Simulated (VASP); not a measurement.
Cs:

```
Cs
1.0
    -3.07943    3.07943    3.07943
     3.07943   -3.07943    3.07943
     3.07943    3.07943   -3.07943
Cs
1
Cartesian
  0.0000 0.0000 0.0000
```

- Program: VASP 6.6.1
- Task: relaxation of cell and atoms
- Functional: LDA
- Potentials or basis: VASP PAW LDA potentials, release 64 (Cs_sv)
- Cutoff: 500 eV
- k mesh: 10 × 10 × 10
- Occupations: gaussian, width 0.1 eV
- Spin: no spin polarisation

At the start: pressure -0.4 GPa; volume 116.81 Å³/atom.

**Question.** Where does the relaxation end?

**Answer.** Over 6 steps the energy falls by 27.7 meV/atom and the volume is 95.35 Å³/atom (-18.4 %); space group Im-3m (No. 229, to 0.1 Å) before and after.

Step by step:
```csv
step,energy change (eV),largest force (eV/Å),pressure (GPa),volume (Å³)
1,0.0000,0.0000,-0.36,116.81
2,-0.0092,0.0000,-0.31,112.43
3,-0.0257,0.0000,-0.12,100.52
4,-0.0015,0.0000,0.59,79.29
5,-0.0276,0.0000,-0.02,95.99
6,-0.0277,0.0000,0.00,95.35
```

Final structure:
```
Cs
1.0
    -2.87793    2.87793    2.87793
     2.87793   -2.87793    2.87793
     2.87793    2.87793   -2.87793
Cs
1
Direct
  0.00000 0.00000 0.00000
```

Caveat: the volume moved by over 15 % at a fixed basis, so the end points are rough.

Cost: the LDA cell relaxation behind this needed 66 s of wall time on one MPI rank of Intel Xeon 8481C. The command was `mpirun -np 1 vasp_std > vasp.out`. The host was shared with other jobs, which can slow a run.
